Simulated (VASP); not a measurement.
# MnSb (Fm-3m) in VASP: further runs, part 2 of 2

VASP 6.6.1. The steps go on from the part before.

## 3. Relaxation of cell and atoms, r2SCAN+U, collinear spin, ferromagnetic start

Input file POSCAR:

```
MnSb
1.0
    0.0000000000      2.7950160000      2.7950160000
    2.7950160000      0.0000000000      2.7950160000
    2.7950160000      2.7950160000      0.0000000000
Sb Mn
1 1
Direct
    0.5000000000      0.5000000000      0.5000000000
    0.0000000000      0.0000000000      0.0000000000
```

Input file INCAR.step1:

```
SYSTEM = MnSb
PREC     = Accurate       ! precision mode
ENCUT    = 600            ! plane-wave cutoff, eV
ISMEAR   = -1             ! smearing method
SIGMA    = 0.05           ! smearing width, eV
LREAL    = .FALSE.        ! projectors in reciprocal space
LASPH    = .TRUE.         ! aspherical terms in the spheres
NELM     = 150            ! most SCF steps
ISPIN    = 2              ! spin polarisation
MAGMOM   = 0 4            ! initial moments
LMAXMIX  = 4              ! l up to which the mixer works
LDAU     = .TRUE.         ! DFT+U
LDAUTYPE = 2            
LDAUL    = -1 2           ! shell
LDAUU    = 0 5            ! U, eV
LDAUJ    = 0 0          
GGA      = PE             ! functional
ALGO     = Normal         ! electronic algorithm
EDIFF    = 1E-4           ! SCF threshold, eV
LWAVE    = .TRUE.         ! write WAVECAR
LCHARG   = .FALSE.        ! write CHGCAR
```

Input file INCAR.step2:

```
SYSTEM = MnSb
PREC     = Accurate       ! precision mode
ENCUT    = 600            ! plane-wave cutoff, eV
EDIFF    = 1E-7           ! SCF threshold, eV
ISMEAR   = -1             ! smearing method
SIGMA    = 0.05           ! smearing width, eV
LREAL    = .FALSE.        ! projectors in reciprocal space
LASPH    = .TRUE.         ! aspherical terms in the spheres
NELM     = 150            ! most SCF steps
ALGO     = Normal         ! electronic algorithm
ISIF     = 3              ! what is computed and relaxed
LWAVE    = .FALSE.        ! write WAVECAR
LCHARG   = .FALSE.        ! write CHGCAR
ISPIN    = 2              ! spin polarisation
MAGMOM   = 0 4            ! initial moments
LORBIT   = 11             ! projections on sites
LMAXMIX  = 4              ! l up to which the mixer works
LDAU     = .TRUE.         ! DFT+U
LDAUTYPE = 2            
LDAUL    = -1 2           ! shell
LDAUU    = 0 5            ! U, eV
LDAUJ    = 0 0          
LDAUPRINT= 1            
METAGGA  = R2SCAN         ! meta-GGA
LMIXTAU  = .TRUE.       
IBRION   = 2              ! ionic algorithm
NSW      = 60             ! ionic steps
EDIFFG   = -0.01          ! ionic threshold
ISTART   = 1
```

Input file KPOINTS:

```
Automatic mesh
0
G
  8 8 8
  0 0 0
```

Potentials or basis: VASP PAW PBE potentials, release 64 (Sb, Mn_pv).

Command:

```console
> cat potpaw_PBE.64/Sb/POTCAR potpaw_PBE.64/Mn_pv/POTCAR > POTCAR
> cp INCAR.step1 INCAR
> mpirun -np 1 vasp_std > vasp.out
> cp INCAR.step2 INCAR
> mpirun -np 1 vasp_std > vasp.out
```

OUTCAR:

```text
SYSTEM = MnSb
   PREC = Accurate
   ENCUT = 600
   EDIFF = 1E-7
   ISMEAR = -1
   LREAL = .FALSE.
   LASPH = .TRUE.
   NELM = 150
   ISIF = 3
   ISPIN = 2
   LORBIT = 11
   METAGGA = R2SCAN
   IBRION = 2
   NSW = 60
   EDIFFG = -0.01
   ISTART = 1

 ion  position               nearest neighbor table
   1  0.500  0.500  0.500-   2 2.80   2 2.80   2 2.80   2 2.80   2 2.80   2 2.80
   2  0.000  0.000  0.000-   1 2.80   1 2.80   1 2.80   1 2.80   1 2.80   1 2.80

  LATTYP: Found a face centered cubic cell.
 ALAT       =     5.5900320000

  Lattice vectors:

 A1 = (   0.0000000000,   2.7950160000,   2.7950160000)
 A2 = (   2.7950160000,   0.0000000000,   2.7950160000)
 A3 = (   2.7950160000,   2.7950160000,   0.0000000000)

Analysis of symmetry for initial positions (statically):
=====================================================================
 Subroutine PRICEL returns:
 Original cell was already a primitive cell.

 Routine SETGRP: Setting up the symmetry group for a
[... 336 lines left out ...]

 E-fermi :   6.0911     XC(G=0): -10.5140

 val. band max:        6.0860890791   @ k =   0.5000   0.2500   0.0000
 cond. band min:       6.1308165760   @ k =  -0.3750   0.2500   0.1250
 fundamental gap:      0.0447274969
 Fermi energy:         6.0911180516

 spin component 1

 k-point     1 :       0.0000    0.0000    0.0000
  band No.  band energies     occupation
      1     -47.3300      1.00000
      2     -47.3300      1.00000
      3     -47.3299      1.00000
      4      -4.7237      1.00000
      5       0.0421      1.00000
      6       0.0421      1.00000
      7       0.0421      1.00000
      8       0.1809      1.00000
      9       0.1809      1.00000
     10       7.5036      0.00000
     11       7.5036      0.00000
     12       7.5036      0.00000
[... 882 lines left out ...]
  FREE ENERGIE OF THE ION-ELECTRON SYSTEM (eV)
  ---------------------------------------------------
  free  energy   TOTEN  =       -39.1656884212 eV

  energy  without entropy=      -39.1584698630  energy(sigma->0) =      -39.16207914

 reached required accuracy - stopping structural energy minimisation

 total charge

# of ion       s       p       d       tot
------------------------------------------
    1        1.135   1.334   0.019   2.487
    2        0.283   6.165   4.840  11.288
--------------------------------------------------
tot          1.417   7.499   4.859  13.775

 magnetization (x)

# of ion       s       p       d       tot
------------------------------------------
    1        0.001  -0.329   0.004  -0.324
    2        0.081   0.033   4.456   4.569
--------------------------------------------------
tot          0.081  -0.297   4.460   4.245
```

Wall time 3.8 min (1 thread of Intel Xeon 6975P-C (Granite Rapids), shared host); peak memory 0.25 GiB.

Results:

```
Free energy                                           : -39.1657 eV
Relaxed volume                                        : 24.86 Å³/atom
Relaxed cell                                          : a = 4.128 Å, b = 4.128 Å, c = 4.128 Å, α = 60.00°, β = 60.00°, γ = 60.00°
Space group after relaxing (to 0.1 Å)                 : Fm-3m (No. 225)
Energy gained by relaxing                             : 72.6 meV/atom
Ionic steps                                           : 4
Pressure after relaxing                               : 0.0 GPa
Net moment                                            : 4.16 μB per cell
Site moments                                          : Sb -0.32; Mn +4.57 μB
Valence electrons inside the program's atomic spheres : Sb 2.49; Mn 11.29
```

Step by step:
```csv
step,energy change (eV),largest force (eV/Å),pressure (GPa),volume (Å³)
1,0.0000,0.0000,8.81,43.67
2,-0.1331,0.0000,-1.87,51.71
3,-0.1452,0.0000,0.10,49.61
4,-0.1452,0.0000,-0.03,49.73
```

Final structure:
```
Sb Mn
1.0
     0.00000    2.91874    2.91874
     2.91874    0.00000    2.91874
     2.91874    2.91874    0.00000
Sb Mn
1 1
Direct
  0.50000 0.50000 0.50000
  0.00000 0.00000 0.00000
```

Eigenvalues of the final occupation matrices:
```
    site  spin  trace               eigenvalues
site 2 d     1   4.66  0.92 0.92 0.94 0.94 0.94
site 2 d     2   0.20  0.01 0.01 0.01 0.08 0.08
```

Caveat: the PAW data sets were made with another functional, which shifts forces and pressure a little; spin-orbit coupling is left out, which moves the levels of the heavy elements; a cell with one magnetic atom can't hold antiferromagnetic order, which such compounds often take; the U is typed as a test and isn't derived for this compound. The state reached can hang on the start; a lower one may exist.
